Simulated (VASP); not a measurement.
Here is a VASP 6.6.1 calculation.

File INCAR:

```
SYSTEM = Cd2TeO
PREC = Accurate
ENCUT = 600
EDIFF = 1E-7
ISMEAR = -1
SIGMA = 0.02
LREAL = .FALSE.
LASPH = .TRUE.
NELM = 100
ALGO = Normal
ISIF = 3
LWAVE = .FALSE.
LCHARG = .FALSE.
GGA = PE
IBRION = 2
NSW = 80
EDIFFG = -0.005
```

KPOINTS

```
regular mesh
0
G
  12 12 4
  0 0 0
```

POSCAR

```
Cd2TeO
1.0
    3.8584362428      0.0000000000      0.0000000000
   -1.9292181214      3.3415038052      0.0000000000
    0.0000000000      0.0000000000      6.3008263845
O Te Cd
1 1 2
Direct
    0.6666666667      0.3333333333      0.0000000000
    0.3333333333      0.6666666667      0.5000000000
    0.6666666667      0.3333333333      0.6250000000
    0.3333333333      0.6666666667      0.1250000000
```

Potentials or basis: VASP PAW PBE potentials, release 64 (O, Te, Cd).

Command:

```sh
$ cat potpaw_PBE.64/O/POTCAR potpaw_PBE.64/Te/POTCAR potpaw_PBE.64/Cd/POTCAR > POTCAR
$ mpirun -np 1 vasp_std > vasp.out
```

(1) What does it give for the relaxed volume?

(2) What does it give for the relaxed cell?

(3) What does it give for the space group after relaxing (to 0.05 Å)?

Results:

(1) 25.43 Å³/atom.

(2) a = 4.084 Å, b = 4.084 Å, c = 7.042 Å, α = 90.00°, β = 90.00°, γ = 120.00°.

(3) P3m1 (No. 156).

Caveat: the volume moved by over 15 % at a fixed basis, so the end points are rough.

Time and hardware: the PBE cell relaxation behind this (4 atoms in its input) needed 28 min (wall time) on one MPI rank of Intel Xeon Platinum 8259CL (Skylake/Cascade Lake). The host was shared, so the time is rough.
